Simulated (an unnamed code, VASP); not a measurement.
# Ga in VASP and in the unnamed code

```
Ga
1.0
     0.00000    2.02056    2.02056
     2.02056    0.00000    2.02056
     2.02056    2.02056    0.00000
Ga
1
Direct
  0.00000 0.00000 0.00000
```

Alike in both runs: task single point; functional LDA; k mesh 15 × 15 × 15; occupations fermi-dirac, width 0.1 eV; no spin polarisation.

```csv
,VASP,unnamed code
version,VASP 6.6.1,unnamed code
potentials or method,"VASP PAW LDA potentials, release 64 (Ga_d), cutoff 520 eV","plane waves (420 eV) with PAW, scalar-relativistic"
valence electrons in the cell,13,13
```

|  | VASP | unnamed code | unnamed code less VASP |
| --- | --- | --- | --- |
| pressure (GPa) | 2.4 | 2.5 | +0.04 |

LDA's correlation is that of Perdew and Zunger in VASP and of Perdew and Wang (1992) in the unnamed code.

Time and hardware:

- unnamed code: 1.2 s of wall time on 2 threads of an Intel Xeon Platinum 8375C (Ice Lake).

Each run was timed once on a shared host, so it is rough. A run may also have computed things that aren't shown. The unnamed code was a development build. These times show the scale of the cost.
